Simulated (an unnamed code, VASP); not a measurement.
# One calculation of NaTl, two programs

```xyz
4
Lattice="0.0000 3.6590 3.6590 3.6590 0.0000 3.6590 3.6590 3.6590 0.0000" Properties=species:S:1:pos:R:3 pbc="T T T"
Na    3.6590    3.6590    3.6590
Na    5.4886    5.4886    5.4886
Tl    0.0000    0.0000    0.0000
Tl    1.8295    1.8295    1.8295
```

Alike in both runs: task electric field gradients; functional PBEsol; k mesh 10 × 10 × 10; occupations fermi-dirac, width 0.05 eV; no spin polarisation.

|  | VASP | unnamed code |
| --- | --- | --- |
| version | VASP 6.6.1 | unnamed code |
| potentials or method | VASP PAW PBE potentials, release 64 (Na_pv, Tl_d), cutoff 400 eV | all-electron PAW with datasets made for the crystal, scalar-relativistic |

|  | VASP | unnamed code | unnamed code less VASP |
| --- | --- | --- | --- |
| pressure (GPa) | 1.6 | 1.8 | +0.17 |

VASP's potentials were made for PBE, not for PBEsol. The unnamed code ran all-electron here, and VASP with PAW potentials.

Neither program's run includes spin-orbit coupling.

How long it took:

|  | VASP | unnamed code |
| --- | --- | --- |
| wall time | not given | 15 s |
| run on | 1 core | 1 thread |
| processor | Intel Xeon Platinum 8259CL (Skylake/Cascade Lake) | Arm Neoverse V1 |
| launch command | `mpirun -np 1 vasp_std > vasp.out` | `dft run input.yaml --threads 1 --pin off --max-ram 4096MiB --backend cpu --events-out ev --progress --plain --runs-dir out` |

Each time is that of a single run on a shared host, so it is rough. A time includes anything else that the run computed. The unnamed code was a development build.
